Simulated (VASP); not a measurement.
# Eu2CoSi3 (P-6m2) in VASP: a series of runs, part 2 of 2

VASP 6.6.1.

## 3. Single point, PBE, collinear spin, ferromagnetic start

This run uses another cell than the first one, of 19.52 Å³/atom.

Contents of INCAR:

```
PREC = Accurate ; ENCUT = 520
EDIFF = 1E-6 ; ISMEAR = -1
SIGMA = 0.05 ; LREAL = F
LASPH = T ; NELM = 150
ALGO = Normal ; ISIF = 2
LWAVE = F ; LCHARG = F
ISPIN = 2 ; MAGMOM = 7 7 2 0 0 0
LORBIT = 11 ; LMAXMIX = 6
GGA = PE ; NBANDS = 40
```

Contents of KPOINTS:

```
Automatic mesh
0
Gamma
  8 8 3
```

Contents of POSCAR:

```
Eu2CoSi3
1.0
    3.9529169651      0.0000000000      0.0000000000
   -1.9764584825      3.4233265108      0.0000000000
    0.0000000000      0.0000000000      8.6556161795
Eu Co Si
2 1 3
Direct
    0.6666666667      0.3333333333      0.2602240000
    0.6666666667      0.3333333333      0.7397760000
    0.0000000000      0.0000000000      0.5000000000
    0.3333333333      0.6666666667      0.0000000000
    0.3333333333      0.6666666667      0.5000000000
    0.0000000000      0.0000000000      0.0000000000
```

Potentials or basis: VASP PAW PBE potentials, release 64 (Eu, Co, Si).

Launch:

```
cat potpaw_PBE.64/Eu/POTCAR potpaw_PBE.64/Co/POTCAR potpaw_PBE.64/Si/POTCAR > POTCAR
mpirun -np 1 vasp_std > vasp.out
```

Wall time 5.9 min (1 thread of Intel Xeon 6975P-C (Granite Rapids), shared host); peak memory 0.39 GiB.

It converged, with:

```
Free energy                                           : -49.0264 eV
Pressure                                              : 2.5 GPa
Largest force                                         : 0.106 eV/Å
Net moment                                            : 13.48 μB per cell
Site moments                                          : Eu +6.43; Co -0.13; Si -0.01, -0.02 (each value once) μB
Valence electrons inside the program's atomic spheres : Eu 14.73; Co 8.36; Si 1.70
```

Forces on the atoms (eV/Å):
```
Eu   0.000  0.000 -0.106
Eu   0.000  0.000  0.106
Co   0.000  0.000  0.000
Si   0.000  0.000  0.000
Si   0.000  0.000  0.000
Si   0.000  0.000  0.000
```

Stress tensor (GPa, compression positive):
```
3.20 0.00 0.00
0.00 3.20 0.00
0.00 0.00 0.97
```

Levels at points of the mesh, in eV from the Fermi level:
Spin up:
```tsv
k point	band 32	band 33	band 34	band 35	band 36	band 37
(0.00, 0.00, 0.00)	-0.29	-0.10	0.57	0.66	0.70	0.70
(0.50, 0.00, 0.00)	-0.31	-0.31	-0.30	-0.09	0.22	0.37
```
Spin down:
```
           k point  band 18  band 19  band 20  band 21  band 22  band 23  band 24  band 25
(0.00, 0.00, 0.00)    -1.20    -1.19     0.16     0.74     0.74     0.77     1.97     1.97
(0.50, 0.00, 0.00)    -1.22    -1.15    -1.13    -0.69    -0.13     0.50     2.34     2.36
```

Caveat: spin-orbit coupling is left out, which moves the levels of the heavy elements; semilocal functionals describe open f shells poorly, which spoils levels, moments and volumes.

## 4. Single point, PBE, collinear spin, ferromagnetic start

This run uses another cell than the first one, of 19.93 Å³/atom.

Contents of INCAR:

```
PREC = Accurate
ENCUT = 520
EDIFF = 1E-7
ISMEAR = -1
SIGMA = 0.05
LREAL = False
LASPH = True
NELM = 150
ALGO = Normal
ISIF = 2
LWAVE = False
LCHARG = True
ISPIN = 2
MAGMOM = 7 7 2 0 0 0
LORBIT = 11
LMAXMIX = 6
GGA = PE
LELF = True
LVHAR = True
NBANDS = 40
```

Contents of KPOINTS:

```
regular mesh
0
Gamma
  8 8 3
```

Edit POSCAR of step 3 so:

```diff
@@ -2,5 +2,5 @@
 1.0
-    3.9529169651      0.0000000000      0.0000000000
-   -1.9764584825      3.4233265108      0.0000000000
-    0.0000000000      0.0000000000      8.6556161795
+    3.9801793229      0.0000000000      0.0000000000
+   -1.9900896614      3.4469364052      0.0000000000
+    0.0000000000      0.0000000000      8.7153119706
 Eu Co Si
```

Potentials or basis: VASP PAW PBE potentials, release 64 (Eu, Co, Si).

Launch:

```
cat potpaw_PBE.64/Eu/POTCAR potpaw_PBE.64/Co/POTCAR potpaw_PBE.64/Si/POTCAR > POTCAR
mpirun -np 1 vasp_std > vasp.out
```

OUTCAR:

```text
PREC = Accurate
   ENCUT = 520
   EDIFF = 1E-7
   ISMEAR = -1
   LREAL = False
   LASPH = True
   NELM = 150
   ISIF = 2
   ISPIN = 2
   LORBIT = 11
   GGA = PE

 ion  position               nearest neighbor table
   1  0.667  0.333  0.260-   5 3.11   3 3.11   5 3.11   3 3.11   3 3.11   5 3.11   4 3.23   6 3.23
                             4 3.23   6 3.23   6 3.23   4 3.23
   2  0.667  0.333  0.740-   5 3.11   3 3.11   5 3.11   3 3.11   3 3.11   5 3.11   4 3.23   6 3.23
[... 1924 lines left out ...]
 -----------------------------------------------------------------------------------
      1.99009      1.14898      2.26793        -0.000000      0.000000     -0.066467
      1.99009      1.14898      6.44738        -0.000000      0.000000      0.066467
      0.00000      0.00000      4.35766        -0.000000     -0.000000      0.000000
     -0.00000      2.29796      0.00000        -0.000000      0.000000      0.000000
     -0.00000      2.29796      4.35766         0.000000     -0.000000      0.000000
      0.00000      0.00000      0.00000        -0.000000      0.000000      0.000000
 -----------------------------------------------------------------------------------
    total drift:                                0.000001     -0.000001      0.000000

  FREE ENERGIE OF THE ION-ELECTRON SYSTEM (eV)
  ---------------------------------------------------
  free  energy   TOTEN  =       -49.0522220757 eV

  energy  without entropy=      -49.0012742382  energy(sigma->0) =      -49.02674816

 total charge

# of ion       s       p       d       f       tot
--------------------------------------------------
    1        2.045   5.733   0.444   6.502  14.724
    2        2.045   5.733   0.444   6.502  14.724
    3        0.502   0.402   7.426   0.000   8.330
    4        0.747   0.940   0.000   0.000   1.687
    5        0.781   0.903   0.000   0.000   1.685
    6        0.747   0.941   0.000   0.000   1.688
--------------------------------------------------
tot          6.867  14.653   8.313  13.005  42.838

 magnetization (x)

# of ion       s       p       d       f       tot
--------------------------------------------------
    1       -0.010  -0.105   0.090   6.462   6.437
    2       -0.010  -0.105   0.090   6.462   6.437
    3       -0.010   0.015  -0.135   0.000  -0.130
    4       -0.005  -0.009   0.000   0.000  -0.014
    5       -0.009  -0.005   0.000   0.000  -0.014
    6       -0.005  -0.013   0.000   0.000  -0.018
--------------------------------------------------
tot         -0.049  -0.222   0.044  12.925  12.698
```

Wall time 6.3 min (1 thread of Intel Xeon 6975P-C (Granite Rapids), shared host); peak memory 0.41 GiB.

What came out:

| Property | Result |
| --- | --- |
| Free energy | -49.0522 eV |
| Pressure | 0.7 GPa |
| Largest force | 0.066 eV/Å |
| Net moment | 13.50 μB per cell |
| Site moments | Eu +6.44; Co -0.13; Si -0.01, -0.02 (each value once) μB |
| Valence electrons inside the program's atomic spheres | Eu 14.72; Co 8.33; Si 1.69 |

Forces in eV/Å, atoms in the order of the input:
```
Eu   0.000  0.000 -0.066
Eu   0.000  0.000  0.066
Co   0.000  0.000  0.000
Si   0.000  0.000  0.000
Si   0.000  0.000  0.000
Si   0.000  0.000  0.000
```

Levels at points of the mesh, in eV from the Fermi level:
Spin up:
```csv
k point,band 32,band 33,band 34,band 35,band 36,band 37
"(0.00, 0.00, 0.00)",-0.29,-0.11,0.44,0.66,0.70,0.70
"(0.50, 0.00, 0.00)",-0.31,-0.30,-0.30,-0.09,0.20,0.36
```
Spin down:
| k point | band 19 | band 20 | band 21 | band 22 | band 23 | band 24 |
| --- | --- | --- | --- | --- | --- | --- |
| (0.00, 0.00, 0.00) | -1.16 | 0.03 | 0.76 | 0.76 | 0.78 | 1.95 |
| (0.50, 0.00, 0.00) | -1.13 | -1.10 | -0.68 | -0.13 | 0.49 | 2.32 |

Caveat: spin-orbit coupling is left out, which moves the levels of the heavy elements; semilocal functionals describe open f shells poorly, which spoils levels, moments and volumes. The state reached can hang on the start; a lower one may exist.

## 5. The runs side by side

```csv
cell,gap on the mesh (eV),pressure (GPa),moment (μB),largest force (eV/Å)
"a = 3.925, b = 3.925, c = 8.595 Å, angles 90.0, 90.0, 120.0°, 6 atoms",none,4.5,13.47,0.14
"a = 3.953, b = 3.953, c = 8.656 Å, angles 90.0, 90.0, 120.0°, 6 atoms",none,2.5,13.48,0.11
"a = 3.980, b = 3.980, c = 8.715 Å, angles 90.0, 90.0, 120.0°, 6 atoms",none,0.7,13.50,0.07
```

Alike in all rows: task single point; level PBE; potentials or basis VASP PAW PBE potentials, release 64 (Eu, Co, Si); spin collinear, ferromagnetic start; k mesh 8 × 8 × 3; cutoff (eV) 520; smearing fermi-dirac 0.05 eV.

Caveats: spin-orbit coupling is left out, which moves the levels of the heavy elements; semilocal functionals describe open f shells poorly, which spoils levels, moments and volumes; the cell stands under pressure (at least some runs).

Absolute energies hang on the potentials; compare differences alone.
